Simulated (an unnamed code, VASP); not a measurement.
One calculation of Al3Cu, two programs

Contents of INCAR:

```
SYSTEM = Al3Cu
  PREC = Accurate
  ENCUT = 520
  EDIFF = 1E-6
  ISMEAR = 0
  SIGMA = 0.15
  LREAL = .False.
  LASPH = .True.
  NELM = 80
  ALGO = Fast
  ISIF = 2
  LWAVE = .False.
  LCHARG = .False.
  GGA = PS
  NBANDS = 18
```

KPOINTS

```
Automatic mesh
0
Gamma
  12 12 12
  0 0 0
```

Contents of POSCAR:

```
Al3Cu
1.0
    3.8923537780      0.0000000000      0.0000000000
    0.0000000000      3.8923537780      0.0000000000
    0.0000000000      0.0000000000      3.8923537780
Al Cu
3 1
Direct
    0.0000000000      0.5000000000      0.5000000000
    0.5000000000      0.0000000000      0.5000000000
    0.5000000000      0.5000000000      0.0000000000
    0.0000000000      0.0000000000     -0.0256913954
```

Input for the unnamed code:

```yaml
crystal:
  lattice:
    - [3.892353778, 0.0, 0.0]
    - [0.0, 3.892353778, 0.0]
    - [0.0, 0.0, 3.892353778]
  atoms:
    - { symbol: Al, position: [0.0, 0.5, 0.5] }
    - { symbol: Al, position: [0.5, 0.0, 0.5] }
    - { symbol: Al, position: [0.5, 0.5, 0.0] }
    - { symbol: Cu, position: [0.0, 0.0, -0.0256913954] }
basis:
  ecutwfc: 420
kpoints:
  mp_grid: { grid: [12, 12, 12] }
hamiltonian:
  xc: pbesol
scf:
  occupations: { method: gaussian, width: 0.15 }
output:
  forces: true
  stress: true
  eigenvalues: true
```

Alike in both runs: task single point; functional PBEsol; k mesh 12 × 12 × 12; occupations gaussian, width 0.15 eV; no spin polarisation.

```csv
,VASP,unnamed code
version,VASP 6.6.1,unnamed code
potentials or method,"VASP PAW PBE potentials, release 64 (Al, Cu)","scalar-relativistic, plane waves, PAW"
plane-wave cutoff (eV),520,420
valence electrons in the cell,20,28
```

The unnamed code gave:

| Quantity | Value |
| --- | --- |
| gap on the k mesh at the Fermi level (eV) | none |
| pressure (GPa) | 0.2 |
| traceless stress, the component that is largest in VASP (GPa) | 0.08 |
| rms of the force components (eV/Å) | 0.071 |

Question: Which values does VASP return?

Answer: gap on the k mesh at the Fermi level (eV): none; pressure (GPa): 0.2; traceless stress, the component that is largest in VASP (GPa): 0.08; rms of the force components (eV/Å): 0.073.

VASP's potentials were made for PBE, not for PBEsol. Atom by atom the forces differ by 0.001 eV/Å (rms over components). A gap of «none» marks a metal or a gap that the smearing closes. VASP's potentials hold 20 valence electrons a cell and the unnamed code's 28, so a difference there can come from the potentials and not from the codes.

Run times:

- unnamed code: 6.1 s of wall time on 1 thread of an AMD EPYC 9R45 (Zen 5), started by `dft run input.yaml --threads 1 --pin off --max-ram 2560MiB --backend cpu --events-out ev --progress --plain --runs-dir out`.

Each time is that of a single run on a host shared with other jobs, which can slow it. A run may also have computed things that aren't shown. The unnamed code was a development build. These times show the scale of the cost.
